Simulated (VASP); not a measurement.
# Mo (Im-3m) in VASP: further runs

Runs on Mo. Level: PBE. Tasks: single point.

All numbers are computed with VASP 6.6.1; they aren't measurements. Logs are shortened: lines on timing, memory, paths and dates and some standing lists are left out, and cuts for length are marked.

## (1) The cell of the first run

Symmetry: Im-3m, No. 229, cubic system. Conventional cell: a = 3.024 Å, b = 3.024 Å, c = 3.024 Å, α = 90.00°, β = 90.00°, γ = 90.00°. Within 3.5 Å of Mo (site symmetry m-3m) lie 14 Mo at 2.62 to 3.02 Å.

## (2) Single point, PBE

File INCAR:

```
SYSTEM = Mo
PREC = Accurate ; ENCUT = 520
EDIFF = 1E-6 ; ISMEAR = 0
SIGMA = 0.1 ; LREAL = .FALSE.
LASPH = .TRUE. ; NELM = 100
ALGO = Normal ; ISIF = 2
LWAVE = .FALSE. ; LCHARG = .FALSE.
GGA = PE ; NBANDS = 13
```

File KPOINTS:

```
Automatic mesh
0
G
  8 8 8
  0 0 0
```

File POSCAR:

```
Mo
1.0
   -1.5118434371      1.5118434371      1.5118434371
    1.5118434371     -1.5118434371      1.5118434371
    1.5118434371      1.5118434371     -1.5118434371
Mo
1
Direct
    0.0000000000      0.0000000000      0.0000000000
```

Potentials or basis: VASP PAW PBE potentials, release 64 (Mo_sv).

The run is started by

```console
$ cat potpaw_PBE.64/Mo_sv/POTCAR > POTCAR
$ mpirun -np 1 vasp_std > vasp.out
```

OUTCAR:

```text
SYSTEM = Mo
   PREC = Accurate
   ENCUT = 520
   EDIFF = 1E-6
   ISMEAR = 0
   LREAL = .FALSE.
   LASPH = .TRUE.
   NELM = 100
   ISIF = 2
   GGA = PE

 ion  position               nearest neighbor table
   1  0.000  0.000  0.000-

  LATTYP: Found a body centered cubic cell.
 ALAT       =     3.0236868742

  Lattice vectors:

 A1 = (  -1.5118434371,   1.5118434371,   1.5118434371)
 A2 = (   1.5118434371,  -1.5118434371,   1.5118434371)
 A3 = (   1.5118434371,   1.5118434371,  -1.5118434371)

Analysis of symmetry for initial positions (statically):
=====================================================================
 Subroutine PRICEL returns:
 Original cell was already a primitive cell.

 Routine SETGRP: Setting up the symmetry group for a
 body centered cubic supercell.

 Subroutine GETGRP returns: Found 48 space group operations
 (whereof 48 operations were pure point group operations)
 out of a pool of 48 trial point group operations.

The static configuration has the point symmetry O_h .

Analysis of symmetry for dynamics (positions and initial velocities):
=====================================================================
 Subroutine PRICEL returns:
 Original cell was already a primitive cell.

 Routine SETGRP: Setting up the symmetry group for a
 body centered cubic supercell.

 Subroutine GETGRP returns: Found 48 space group operations
 (whereof 48 operations were pure point group operations)
 out of a pool of 48 trial point group operations.

The dynamic configuration has the point symmetry O_h .

 Subroutine INISYM returns: Found 48 space group operations
 (whereof 48 operations are pure point group operations),
 and found     1 'primitive' translations

----------------------------------------------------------------------------------------

                                     Primitive cell

  volume of cell :      13.8223

  direct lattice vectors                    reciprocal lattice vectors
    -1.511843437  1.511843437  1.511843437     0.000000000  0.330722076  0.330722076
     1.511843437 -1.511843437  1.511843437     0.330722076  0.000000000  0.330722076
     1.511843437  1.511843437 -1.511843437     0.330722076  0.330722076  0.000000000

  length of vectors
     2.618589646  2.618589646  2.618589646     0.467711645  0.467711645  0.467711645

  position of ions in fractional coordinates (direct lattice)
     0.000000000  0.000000000  0.000000000

  ion indices of the primitive-cell ions
[... 81 lines left out ...]
   ISYM   =      2    0-nonsym 1-usesym 2-fastsym
   POTIM  = 0.5000    time-step for ionic-motion
   TEBEG  =    0.0;   TEEND  =   0.0 temperature during run
   PSTRESS=    0.0 pullay stress
   NELECT =      14.0000    total number of electrons
   NUPDOWN=      -1.0000    fix difference up-down
   EMIN   =  10.00;   EMAX   =-10.00  energy-range for DOS
   EFERMI =   0.00;   METHOD = LEGACY
   ISMEAR =     0;   SIGMA  =   0.10  broadening in eV -4-tet -1-fermi 0-gaus
   EFERMI_NEDOS =   21; number of points for ismear=-14 and -15
   IALGO  =     38    algorithm
   IMIX   =      4    mixing-type and parameters
     AMIX     =   0.40;   BMIX     =  1.00
     AMIX_MAG =   1.60;   BMIX_MAG =  1.00
  volume/ion in A,a.u.               =      13.82        93.28
  Fermi-wavevector in a.u.,A,eV,Ry     =   1.644084  3.106868 36.776718  2.703012
  Thomas-Fermi vector in A             =   2.734110
   LORBIT       =      0    0 simple, 1 ext, 2 COOP (PROOUT), +10 PAW based schemes
   GGA     = PE    functional components
   LHFCALC =     F    Hartree Fock is set to
   AEXX    =    0.0000 exact exchange contribution
   IVDW    =     0    specifies the selected vdW correction
   LEPSILON=     F    determine dielectric tensor
   LRPA    =     F    only Hartree local field effects (RPA)
 non-spin polarized calculation
 Gauss-broadening in eV      SIGMA  =   0.10
  energy-cutoff  :      520.00
  volume of cell :       13.82
 maximum number of plane-waves:       384
   NGX =  9   NGY =  9   NGZ =  9

 number of electron      14.0000004 magnetization

 Free energy of the ion-electron system (eV)
  ---------------------------------------------------
  ext. energy  EPLUGINS =         0.00000000
  ---------------------------------------------------
  free energy    TOTEN  =       -10.65356864 eV

  energy without entropy =      -10.64593076  energy(sigma->0) =      -10.64974970

 E-fermi :  14.6455     XC(G=0): -14.0952

 val. band max:       14.6335249603   @ k =   0.3750   0.1250   0.0000
 cond. band min:      14.7080903126   @ k =  -0.2500   0.3750   0.1250
 fundamental gap:      0.0745653522
 Fermi energy:        14.6454847169

 k-point     1 :       0.0000    0.0000    0.0000
  band No.  band energies     occupation
      1     -46.6447      2.00000
      2     -19.5624      2.00000
      3     -19.5624      2.00000
      4     -19.5624      2.00000
      5       7.0897      2.00000
      6      13.0597      2.00000
      7      13.0597      2.00000
      8      13.0597      2.00000
      9      16.5677      0.00000
     10      16.5677      0.00000
     11      29.6578      0.00000
     12      29.6578      0.00000
     13      29.6578      0.00000
[... 354 lines left out ...]
  band No.  band energies     occupation
      1     -46.1220      2.00000
      2     -21.0807      2.00000
      3     -20.4891      2.00000
      4     -20.3121      2.00000
      5      10.0323      2.00000
      6      10.8445      2.00000
      7      13.9272      2.00000
      8      14.9106      0.00018
      9      18.0745      0.00000
     10      20.6640      0.00000
     11      30.1092      0.00000
     12      32.4300      0.00000
     13      33.1603      0.00000

 [... further k-points ...]

------------------------ aborting loop because EDIFF is reached ----------------------------------------

  FORCE on cell =-STRESS in cart. coord.  units (eV):
  Direction    XX          YY          ZZ          XY          YZ          ZX
  --------------------------------------------------------------------------------------
  -------------------------------------------------------------------------------------
  Total        3.9516882      3.9516882      3.9516882     -0.0000000      0.0000000     -0.0000000
  in kB      458.0499064    458.0499064    458.0499064     -0.0000000      0.0000000     -0.0000000
  external PRESSURE =     458.0499064 kB  Pullay stress =       0.0000000 kB

 VOLUME and BASIS-vectors are now :
 -----------------------------------------------------------------------------
  energy-cutoff  :      520.00
  volume of cell :       13.82
      direct lattice vectors                 reciprocal lattice vectors
    -1.511843437  1.511843437  1.511843437     0.000000000  0.330722076  0.330722076
     1.511843437 -1.511843437  1.511843437     0.330722076  0.000000000  0.330722076
     1.511843437  1.511843437 -1.511843437     0.330722076  0.330722076  0.000000000

 POSITION                                       TOTAL-FORCE (eV/Angst)
 -----------------------------------------------------------------------------------
      0.00000      0.00000      0.00000        -0.000000      0.000000      0.000000
 -----------------------------------------------------------------------------------
    total drift:                                0.000000     -0.000000     -0.000000

  FREE ENERGIE OF THE ION-ELECTRON SYSTEM (eV)
  ---------------------------------------------------
  free  energy   TOTEN  =       -10.6535686353 eV

  energy  without entropy=      -10.6459307583  energy(sigma->0) =      -10.64974970
```

OSZICAR:

```text
N       E                     dE             d eps       ncg     rms          rms(c)
DAV:   1     0.919492801633E+02    0.91949E+02   -0.81317E+03   762   0.113E+03
DAV:   2    -0.101008270465E+02   -0.10205E+03   -0.98233E+02   844   0.316E+02
DAV:   3    -0.111905797941E+02   -0.10898E+01   -0.10876E+01   839   0.325E+01
DAV:   4    -0.111929864320E+02   -0.24066E-02   -0.24066E-02   839   0.184E+00
DAV:   5    -0.111929999987E+02   -0.13567E-04   -0.13567E-04   849   0.122E-01    0.195E+01
DAV:   6    -0.107322666778E+02    0.46073E+00   -0.52591E-01   779   0.925E+00    0.674E+00
DAV:   7    -0.106567907092E+02    0.75476E-01   -0.13733E-01   829   0.456E+00    0.744E-01
DAV:   8    -0.106535165359E+02    0.32742E-02   -0.37689E-03   764   0.792E-01    0.125E-01
DAV:   9    -0.106535634940E+02   -0.46958E-04   -0.45828E-05   874   0.815E-02    0.766E-02
DAV:  10    -0.106535681138E+02   -0.46198E-05   -0.11820E-05   779   0.433E-02    0.328E-03
DAV:  11    -0.106535686353E+02   -0.52159E-06   -0.10574E-07   417   0.434E-03
   1 F= -.10653569E+02 E0= -.10649750E+02  d E =-.763788E-02
```

stdout:

```text
POSCAR found type information on POSCAR Mo
 POSCAR found :  1 types and       1 ions
 scaLAPACK will be used
 LDA part: xc-table for (Slater+PW92), standard interpolation
 POSCAR, INCAR and KPOINTS ok, starting setup
 FFT: planning ... GRIDC
 FFT: planning ... GRID_SOFT
 FFT: planning ... GRID
 WAVECAR not read
 entering main loop
```

Wall time 2.8 s (1 thread of Intel Xeon 6975P-C (Granite Rapids), shared host); peak memory 0.13 GiB.

What came out:

```yaml
Free_energy: -10.6536 eV
Pressure: 45.8 GPa
Band_gap_on_the_k_mesh: zero (bands 7 and 8 overlap by 6.36 eV)
```

Levels at points of the mesh, in eV from the Fermi level:
| k point | band 3 | band 4 | band 5 | band 6 | band 7 | band 8 | band 9 | band 10 | band 11 | band 12 |
| --- | --- | --- | --- | --- | --- | --- | --- | --- | --- | --- |
| (0.00, 0.00, 0.00) | -34.21 | -34.21 | -7.56 | -1.59 | -1.59 | -1.59 | 1.92 | 1.92 | 15.01 | 15.01 |
| (0.50, 0.00, 0.00) | -34.85 | -34.23 | -6.07 | -4.00 | 2.04 | 2.23 | 2.78 | 5.72 | 12.22 | 13.74 |
| (0.50, 0.50, 0.50) | -35.59 | -35.59 | -6.43 | -6.43 | 4.77 | 4.77 | 4.77 | 10.13 | 10.13 | 10.13 |

Caveat: the k points lie up to 0.37 Å⁻¹ apart, too coarse for converged energies and pressures of a metal.

## (3) Single point, PBE

File INCAR:

```
ALGO = Normal
EDIFF = 1E-7
ENCUT = 520
GGA = PE
ISIF = 2
ISMEAR = 0
LASPH = True
LCHARG = False
LREAL = False
LWAVE = False
NBANDS = 13
NELM = 100
PREC = Accurate
SIGMA = 0.1
```

File KPOINTS:

```
k-points
0
Gamma
  10 10 10
```

File POSCAR:

```
Mo
1.0
   -1.5110577626      1.5110577626      1.5110577626
    1.5110577626     -1.5110577626      1.5110577626
    1.5110577626      1.5110577626     -1.5110577626
Mo
1
Direct
    0.0000000000      0.0000000000      0.0000000000
```

Potentials or basis: VASP PAW PBE potentials, release 64 (Mo_sv).

The run is started by

```console
$ cat potpaw_PBE.64/Mo_sv/POTCAR > POTCAR
$ mpirun -np 1 vasp_std > vasp.out
```

Wall time 4.3 s (1 thread of Intel Xeon 6975P-C (Granite Rapids), shared host); peak memory 0.13 GiB.

The run converged. Its results:

```
Free energy            : -10.6663 eV
Pressure               : 45.9 GPa
Band gap on the k mesh : zero (bands 7 and 8 overlap by 6.38 eV)
```

Levels at points of the mesh, in eV from the Fermi level:
```
           k point  band 3  band 4  band 5  band 6  band 7  band 8  band 9  band 10  band 11  band 12
(0.00, 0.00, 0.00)  -34.38  -34.38   -7.74   -1.77   -1.77   -1.77    1.75     1.75    14.83    14.83
(0.50, 0.00, 0.00)  -35.02  -34.40   -6.26   -4.19    1.87    2.06    2.61     5.56    12.04    13.59
(0.50, 0.50, 0.50)  -35.77  -35.77   -6.62   -6.62    4.61    4.61    4.61     9.97     9.97     9.97
```

Caveat: the cell stands under pressure.

The gap in the log of VASP goes by the Fermi energy; the results here count the filled bands.